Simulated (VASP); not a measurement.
Input of a VASP 6.6.1 run:

INCAR

```
  PREC = Accurate
  ENCUT = 520
  EDIFF = 1E-6
  ISMEAR = 0
  SIGMA = 0.2
  LREAL = F
  LASPH = T
  NELM = 60
  ALGO = Normal
  ISIF = 2
  LWAVE = F
  LCHARG = F
  NBANDS = 72
```

File KPOINTS:

```
Automatic mesh
0
Gamma
  12 12 12
```

File POSCAR:

```
Ta4N3
1.0
    0.0000000000      4.3076013531      4.3076013531
    4.3076013531      0.0000000000      4.3076013531
    4.3076013531      4.3076013531      0.0000000000
Ta N
8 6
Direct
    0.0000000000      0.0000000000      0.0000000000
    0.0000000000      0.0000000000      0.5000000000
    0.0000000000      0.5000000000      0.0000000000
    0.0000000000      0.5000000000      0.5000000000
    0.5000000000      0.0000000000      0.0000000000
    0.5000000000      0.0000000000      0.5000000000
    0.5000000000      0.5000000000      0.0000000000
    0.5000000000      0.5000000000      0.5000000000
    0.2500000000      0.2500000000      0.7500000000
    0.2500000000      0.7500000000      0.2500000000
    0.2500000000      0.7500000000      0.7500000000
    0.7500000000      0.2500000000      0.2500000000
    0.7500000000      0.2500000000      0.7500000000
    0.7500000000      0.7500000000      0.2500000000
```

Potentials or basis: VASP PAW LDA potentials, release 64 (Ta_pv, N).

Run with:

```sh
$ cat potpaw_LDA.64/Ta_pv/POTCAR potpaw_LDA.64/N/POTCAR > POTCAR
$ mpirun -np 1 vasp_std > vasp.out
```

Task: What does it give for the pressure?

Result: 1.8 GPa.

Task: Estimate the band gap on the k mesh.

Result: Zero (bands 59 and 60 overlap by 1.05 eV).

Caveat: spin-orbit coupling is left out, which moves the levels of the heavy elements.

Timing: the LDA single point behind this (14 atoms in its input) took 16 min on one MPI rank of Intel Xeon 8259CL. The host was shared, so the time is rough.
